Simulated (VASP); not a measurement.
# BeAl14N16 (a cell with a defect) in VASP: further runs

BeAl14N16 (a cell with a defect) is run at these levels: LDA, PBE; tasks: single point.

Everything below comes from runs of VASP 6.6.1. Logs are shortened: lines on timing, memory, paths and dates and some standing lists are left out, and cuts for length are marked.

**1. The cell of the first run**

The cell holds a defect, 31 atoms: a = 6.260 Å, b = 6.260 Å, c = 10.035 Å, α = 90.00°, β = 90.00°, γ = 120.00°.

**2. Single point, LDA**

Contents of INCAR:

```
PREC = Accurate
ENCUT = 520
EDIFF = 1E-6
ISMEAR = -1
SIGMA = 0.01
LREAL = Auto
LASPH = True
NELM = 120
ALGO = Normal
ISIF = 2
LWAVE = False
LCHARG = False
NBANDS = 83
NELECT = 128.0
GGA_COMPAT = False
```

Contents of KPOINTS:

```
Automatic mesh
0
Gamma
  1 1 1
  0.25 0.25 0.25
```

Contents of POSCAR:

```
BeAl14N16
1.0
    6.2595139100      0.0000000600      0.0000000000
   -3.1297570100      5.4208980300      0.0000000000
    0.0000000000      0.0000000000     10.0348065900
Be N Al
1 16 14
Direct
    0.1695937300      0.3294522900      0.5031609000
    0.3229339100      0.1764952500      0.4788549300
    0.1646571400      0.3353107900      0.1843132800
    0.3314075400      0.1680049900      0.9301960200
    0.1617655800      0.3376913100      0.6894241900
    0.3268634800      0.6606936500      0.4426050800
    0.1612841700      0.8126452400      0.1880345600
    0.3346147300      0.6706980500      0.9365528800
    0.1617639400      0.8234391900      0.6905051900
    0.8390852400      0.1727065600      0.4426251200
    0.6869371600      0.3381164900      0.1880658500
    0.8287339100      0.1647528100      0.9366045900
    0.6760102000      0.3376216400      0.6905375200
    0.8305238500      0.6687084400      0.4406733000
    0.6687305900      0.8309504300      0.1901556700
    0.8304551700      0.6688666200      0.9383757700
    0.6672148800      0.8321837000      0.6884888900
    0.3304649900      0.1690316500      0.7280351000
    0.1680956900      0.3314715700      1.0050613900
    0.3232513400      0.6536506000      0.2496089500
    0.1700528300      0.8406934600      0.4927722200
    0.3294516800      0.6638662700      0.7478435700
    0.1707310900      0.8395674800      1.0082409100
    0.8462497700      0.1764813400      0.2496072400
    0.6587423400      0.3294134200      0.4927866600
    0.8356436200      0.1699872200      0.7478889700
    0.6598692500      0.3287145300      1.0082740700
    0.8385764100      0.6608944100      0.2454394400
    0.6642791900      0.8353331400      0.4942786000
    0.8333507700      0.6661343000      0.7504081800
    0.6655683500      0.8339330300      1.0031229100
```

Potentials or basis: VASP PAW LDA potentials, release 64 (Be, N, Al).

On the command line:

```console
> cat potpaw_LDA.64/Be/POTCAR potpaw_LDA.64/N/POTCAR potpaw_LDA.64/Al/POTCAR > POTCAR
> mpirun -np 1 vasp_std > vasp.out
```

OUTCAR:

```text
PREC = Accurate
   ENCUT = 520
   EDIFF = 1E-6
   ISMEAR = -1
   LREAL = Auto
   LASPH = True
   NELM = 120
   ISIF = 2
   NELECT = 128.0

 ion  position               nearest neighbor table
   1  0.170  0.329  0.503-   2 1.68   5 1.87  10 1.89   6 1.90  18 2.85
   2  0.323  0.176  0.479-   1 1.68  21 1.83  25 1.83  18 2.50
   3  0.165  0.335  0.184-  19 1.80  20 1.85  24 1.85
   4  0.331  0.168  0.930-  19 1.92  23 1.95  27 1.95  18 2.03
   5  0.162  0.338  0.689-  26 1.86  22 1.86  18 1.87   1 1.87
   6  0.327  0.661  0.443-  21 1.90   1 1.90  29 1.90  20 1.94
   7  0.161  0.813  0.188-  23 1.81  28 1.84  20 1.85
   8  0.335  0.671  0.937-  22 1.89  31 1.91  23 1.94  19 1.96
   9  0.162  0.823  0.691-  22 1.87  30 1.88  18 1.91  21 1.99
  10  0.839  0.173  0.443-   1 1.89  25 1.90  29 1.90  24 1.94
  11  0.687  0.338  0.188-  27 1.81  28 1.84  24 1.85
  12  0.829  0.165  0.937-  26 1.89  31 1.91  27 1.94  19 1.96
  13  0.676  0.338  0.691-  26 1.87  30 1.88  18 1.91  25 1.99
  14  0.831  0.669  0.441-  29 1.88  25 1.91  21 1.91  28 1.96
  15  0.669  0.831  0.190-  31 1.88  28 1.92  20 1.97  24 1.97
  16  0.830  0.669  0.938-  30 1.89  31 1.90  27 1.97  23 1.97
  17  0.667  0.832  0.688-  30 1.90  22 1.93  26 1.93  29 1.95
  18  0.330  0.169  0.728-   5 1.87  13 1.91   9 1.91   4 2.03   2 2.50   1 2.85  25 2.96  21 2.96
[... 5 lines left out ...]
  21  0.170  0.841  0.493-   2 1.83   6 1.90  14 1.91   9 1.99  18 2.96  25 3.06  20 3.06  28 3.07
                            29 3.11  22 3.14  29 3.15  30 3.16  25 3.20
  22  0.329  0.664  0.748-   5 1.86   9 1.87   8 1.89  17 1.93  26 3.09  18 3.11  30 3.11  29 3.13
                            21 3.14  31 3.14  30 3.15  19 3.15  18 3.17  26 3.17  23 3.18
  23  0.171  0.840  0.008-   7 1.81   8 1.94   4 1.95  16 1.97  28 2.99  20 3.04  27 3.06  19 3.09
                            31 3.12  31 3.15  30 3.17  19 3.17  22 3.18  27 3.20  18 3.33
  24  0.846  0.176  0.250-  11 1.85   3 1.85  10 1.94  15 1.97  20 2.99  19 3.01  27 3.04  28 3.06
                            25 3.06  29 3.07  31 3.09  28 3.20  20 3.27
  25  0.659  0.329  0.493-   2 1.83  10 1.90  14 1.91  13 1.99  18 2.96  21 3.06  24 3.06  28 3.07
                            29 3.11  26 3.14  29 3.15  30 3.16  21 3.20
  26  0.836  0.170  0.748-   5 1.86  13 1.87  12 1.89  17 1.93  22 3.09  18 3.11  30 3.11  29 3.13
                            31 3.14  25 3.14  30 3.15  19 3.15  18 3.17  22 3.17  27 3.18
  27  0.660  0.329  0.008-  11 1.81  12 1.94   4 1.95  16 1.97  28 2.99  24 3.04  23 3.06  19 3.09
                            31 3.12  31 3.15  30 3.17  19 3.17  26 3.18  23 3.20  18 3.33
  28  0.839  0.661  0.245-   7 1.84  11 1.84  15 1.92  14 1.96  27 2.99  23 2.99  24 3.06  20 3.06
                            21 3.07  25 3.07  31 3.07  29 3.13  20 3.20  24 3.20
  29  0.664  0.835  0.494-  14 1.88  10 1.90   6 1.90  17 1.95  20 3.07  24 3.07  25 3.11  21 3.11
                            26 3.13  22 3.13  28 3.13  21 3.15  25 3.15  30 3.16
  30  0.833  0.666  0.750-   9 1.88  13 1.88  16 1.89  17 1.90  22 3.11  26 3.11  31 3.12  18 3.14
                            18 3.14  26 3.15  22 3.15  29 3.16  25 3.16  21 3.16  23 3.17  27 3.17
  31  0.666  0.834  0.003-  15 1.88  16 1.90  12 1.91   8 1.91  28 3.07  20 3.09  24 3.09  27 3.12
                            23 3.12  30 3.12  19 3.13  19 3.13  26 3.14  22 3.14  23 3.15  27 3.15

  LATTYP: Found a hexagonal cell.
 ALAT       =     6.2595139100
 C/A-ratio  =     1.6031287308

  Lattice vectors:

 A1 = (   6.2595139100,   0.0000000600,   0.0000000000)
 A2 = (  -3.1297570100,   5.4208980300,   0.0000000000)
 A3 = (   0.0000000000,   0.0000000000,  10.0348065900)

Analysis of symmetry for initial positions (statically):
=====================================================================
 Subroutine PRICEL returns:
 Original cell was already a primitive cell.

 Routine SETGRP: Setting up the symmetry group for a
 hexagonal supercell.

 Subroutine GETGRP returns: Found  1 space group operations
 (whereof  1 operations were pure point group operations)
 out of a pool of 24 trial point group operations.

The static configuration has the point symmetry C_1 .

Analysis of symmetry for dynamics (positions and initial velocities):
=====================================================================
 Subroutine PRICEL returns:
 Original cell was already a primitive cell.

 Routine SETGRP: Setting up the symmetry group for a
 hexagonal supercell.

 Subroutine GETGRP returns: Found  1 space group operations
 (whereof  1 operations were pure point group operations)
 out of a pool of 24 trial point group operations.

The dynamic configuration has the point symmetry C_1 .

 Subroutine INISYM returns: Found  1 space group operations
 (whereof  1 operations are pure point group operations),
 and found     1 'primitive' translations

----------------------------------------------------------------------------------------

                                     Primitive cell

  volume of cell :     340.5029

  direct lattice vectors                    reciprocal lattice vectors
     6.259513910  0.000000060  0.000000000     0.159756813  0.092235641  0.000000000
    -3.129757010  5.420898030  0.000000000    -0.000000002  0.184471279  0.000000000
     0.000000000  0.000000000 10.034806590     0.000000000  0.000000000  0.099653141

  length of vectors
     6.259513910  6.259513910 10.034806590     0.184471279  0.184471279  0.099653141

  position of ions in fractional coordinates (direct lattice)
     0.169593730  0.329452290  0.503160900
     0.322933910  0.176495250  0.478854930
     0.164657140  0.335310790  0.184313280
     0.331407540  0.168004990  0.930196020
     0.161765580  0.337691310  0.689424190
     0.326863480  0.660693650  0.442605080
[... 23 lines left out ...]
     0.833350770  0.666134300  0.750408180
     0.665568350  0.833933030  0.003122910

  ion indices of the primitive-cell ions
   primitive index   ion index
                 1           1
                 2           2
                 3           3
                 4           4
                 5           5
                 6           6
[... 23 lines left out ...]
                30          30
                31          31

----------------------------------------------------------------------------------------

 KPOINTS: Automatic mesh

Automatic generation of k-mesh.
 Grid dimensions read from file:
 generate k-points for:    1    1    1

 Generating k-lattice:

  Cartesian coordinates                     Fractional coordinates (reciprocal lattice)
     0.159756813  0.092235641  0.000000000     1.000000000  0.000000000  0.000000000
    -0.000000002  0.184471279  0.000000000     0.000000000  1.000000000  0.000000000
     0.000000000  0.000000000  0.099653141     0.000000000  0.000000000  1.000000000

  Length of vectors
     0.184471279  0.184471279  0.099653141

  Shift w.r.t. Gamma in fractional coordinates (k-lattice)
     0.250000000  0.250000000  0.250000000

 Subroutine IBZKPT returns following result:
 ===========================================

 Found      6 irreducible k-points:

 Following reciprocal coordinates:
            Coordinates               Weight
  0.250000  0.250000  0.250000      2.000000
 -0.250000  0.500000  0.250000      2.000000
  0.500000  0.250000  0.250000      2.000000
 -0.250000 -0.250000  0.250000      2.000000
  0.250000  0.500000  0.250000      2.000000
  0.500000 -0.250000  0.250000      2.000000
   k-points           NKPTS =      6   k-points in BZ     NKDIM =      6   number of bands    NBANDS=     83
   number of dos      NEDOS =    301   number of ions     NIONS =     31
   total plane-waves  NPLWV = 184320
   dimension x,y,z NGX =    48 NGY =   48 NGZ =   80
   dimension x,y,z NGXF=    96 NGYF=   96 NGZF=  160
   ions per type =               1  16  14
   NGX,Y,Z   is equivalent  to a cutoff of  12.75, 12.75, 13.25 a.u.
   NGXF,Y,Z  is equivalent  to a cutoff of  25.50, 25.50, 26.51 a.u.
 SYSTEM =  unknown system
   PREC   = accura    normal or accurate (medium, high low for compatibility)
   ISTART =      0    job   : 0-new  1-cont  2-samecut
   ICHARG =      2    charge: 1-file 2-atom 10-const
   ISPIN  =      1    spin polarized calculation?
   LNONCOLLINEAR =      F non collinear calculations
   LSORBIT =      F    spin-orbit coupling
   LASPH  =      T    aspherical Exc in radial PAW
   ENCUT  =  520.0 eV  38.22 Ry    6.18 a.u.  11.64 11.64 18.66*2*pi/ulx,y,z
   NELM   =    120;   NELMIN=  2; NELMDL= -5     # of ELM steps
   EDIFF  = 0.1E-05   stopping-criterion for ELM
   LREAL  =      T    real-space projection
   EDIFFG = 0.1E-04   stopping-criterion for IOM
   NSW    =      0    number of steps for IOM
   IBRION =     -1    ionic relax: 0-MD 1-quasi-New 2-CG
   NFREE  =      0    steps in history (QN), initial steepest desc. (CG)
   ISIF   =      2    stress and relaxation
   ISYM   =      2    0-nonsym 1-usesym 2-fastsym
   POTIM  = 0.5000    time-step for ionic-motion
   TEBEG  =    0.0;   TEEND  =   0.0 temperature during run
   PSTRESS=    0.0 pullay stress
   NELECT =     128.0000    total number of electrons
   NUPDOWN=      -1.0000    fix difference up-down
   EMIN   =  10.00;   EMAX   =-10.00  energy-range for DOS
   EFERMI =   0.00;   METHOD = LEGACY
   ISMEAR =    -1;   SIGMA  =   0.01  broadening in eV -4-tet -1-fermi 0-gaus
   EFERMI_NEDOS =   21; number of points for ismear=-14 and -15
   IALGO  =     38    algorithm
   IMIX   =      4    mixing-type and parameters
     AMIX     =   0.40;   BMIX     =  1.00
     AMIX_MAG =   1.60;   BMIX_MAG =  1.00
  volume/ion in A,a.u.               =      10.98        74.12
  Fermi-wavevector in a.u.,A,eV,Ry     =   1.181511  2.232733 18.993310  1.395969
  Thomas-Fermi vector in A             =   2.317783
   LORBIT       =      0    0 simple, 1 ext, 2 COOP (PROOUT), +10 PAW based schemes
   GGA     = CA    functional components
   LHFCALC =     F    Hartree Fock is set to
   AEXX    =    0.0000 exact exchange contribution
   IVDW    =     0    specifies the selected vdW correction
   LEPSILON=     F    determine dielectric tensor
   LRPA    =     F    only Hartree local field effects (RPA)
 non-spin polarized calculation
  energy-cutoff  :      520.00
  volume of cell :      340.50
 maximum number of plane-waves:      9148
 NGX is ok and might be reduce to    48
   NGX = 23   NGY = 23   NGZ = 37

 number of electron     127.9999999 magnetization

 Free energy of the ion-electron system (eV)
  ---------------------------------------------------
  ext. energy  EPLUGINS =         0.00000000
  ---------------------------------------------------
  free energy    TOTEN  =      -225.14975734 eV

  energy without entropy =     -225.14975734  energy(sigma->0) =     -225.14975734

 E-fermi :   6.7348     XC(G=0): -11.0521

 val. band max:        6.4391308557   @ k =  -0.2500  -0.2500   0.2500
 cond. band min:      10.1006085342   @ k =  -0.2500   0.5000   0.2500
 fundamental gap:      3.6614776785
 Fermi energy:         6.7348266001

 k-point     1 :       0.2500    0.2500    0.2500
  band No.  band energies     occupation
      1      -9.7491      2.00000
      2      -9.1150      2.00000
      3      -9.0575      2.00000
      4      -8.9924      2.00000
      5      -8.4834      2.00000
      6      -8.4148      2.00000
[... 463 lines left out ...]
     75      11.9562      0.00000
     76      12.1261      0.00000
 [bands above 76 left out]

------------------------ aborting loop because EDIFF is reached ----------------------------------------

  FORCE on cell =-STRESS in cart. coord.  units (eV):
  Direction    XX          YY          ZZ          XY          YZ          ZX
  --------------------------------------------------------------------------------------
  -------------------------------------------------------------------------------------
  Total       17.3091343     15.7949872     22.7440987     -1.3557550      0.4273955     -0.7700900
  in kB       81.4451213     74.3205655    107.0184011     -6.3792692      2.0110350     -3.6235246
  external PRESSURE =      87.5946960 kB  Pullay stress =       0.0000000 kB

 VOLUME and BASIS-vectors are now :
 -----------------------------------------------------------------------------
  energy-cutoff  :      520.00
  volume of cell :      340.50
      direct lattice vectors                 reciprocal lattice vectors
     6.259513910  0.000000060  0.000000000     0.159756813  0.092235641  0.000000000
    -3.129757010  5.420898030  0.000000000    -0.000000002  0.184471279  0.000000000
     0.000000000  0.000000000 10.034806590     0.000000000  0.000000000  0.099653141

 POSITION                                       TOTAL-FORCE (eV/Angst)
 -----------------------------------------------------------------------------------
      0.03047      1.78593      5.04912        -0.158583      0.100888      0.032520
      1.46902      0.95676      4.80522         0.267816     -0.155385      0.191897
     -0.01877      1.81769      1.84955        -0.406498      0.224924     -0.070904
      1.54864      0.91074      9.33434         0.182072     -0.103395      0.027779
     -0.04432      1.83059      6.91824        -0.195657      0.111468      0.128663
     -0.02180      3.58155      4.44146         0.267080      0.044243      0.032475
[... 23 lines left out ...]
      3.13153      3.61105      7.53020         0.136922     -0.085552      0.007782
      1.55613      4.52067      0.03134        -0.079408      0.040319     -0.000382
 -----------------------------------------------------------------------------------
    total drift:                                0.009449     -0.006676      0.007709

  FREE ENERGIE OF THE ION-ELECTRON SYSTEM (eV)
  ---------------------------------------------------
  free  energy   TOTEN  =      -225.1497573383 eV

  energy  without entropy=     -225.1497573383  energy(sigma->0) =     -225.14975734
```

Wall time 5.9 min (1 thread of Intel Xeon (Emerald Rapids), shared host); peak memory 0.4 GiB.

Results:

```
Free energy   : -225.1498 eV
Largest force : 0.470 eV/Å
```

Forces in eV/Å, atoms in the order of the input:
```
Be  -0.159  0.101  0.033
N    0.268 -0.155  0.192
N   -0.406  0.225 -0.071
N    0.182 -0.103  0.028
N   -0.196  0.111  0.129
N    0.267  0.044  0.032
N   -0.102 -0.141 -0.136
N    0.159 -0.082  0.005
N   -0.200  0.132 -0.020
N    0.083 -0.249  0.033
N    0.069  0.166 -0.137
N    0.152 -0.087  0.001
N   -0.213  0.111 -0.023
N    0.189 -0.093 -0.170
N   -0.119  0.069 -0.032
N    0.119 -0.064  0.006
N   -0.164  0.100 -0.018
Al   0.123 -0.074 -0.009
Al  -0.058  0.032  0.029
Al   0.113 -0.101 -0.004
Al  -0.147  0.085  0.031
Al   0.099 -0.108 -0.009
Al  -0.119  0.037  0.007
Al   0.145 -0.050 -0.007
Al  -0.141  0.075  0.030
Al   0.138 -0.033 -0.009
Al  -0.089  0.080  0.008
Al   0.080 -0.050  0.045
Al  -0.133  0.068  0.028
Al   0.137 -0.086  0.008
Al  -0.079  0.040  0.000
```

Caveat: the k points lie up to 0.58 Å⁻¹ apart; the cell carries a net charge on a neutralising background, which shifts energy and pressure; the cell is charged against a uniform background, so pressure and absolute levels hang on convention.

(Continued in part 2 of 2.)
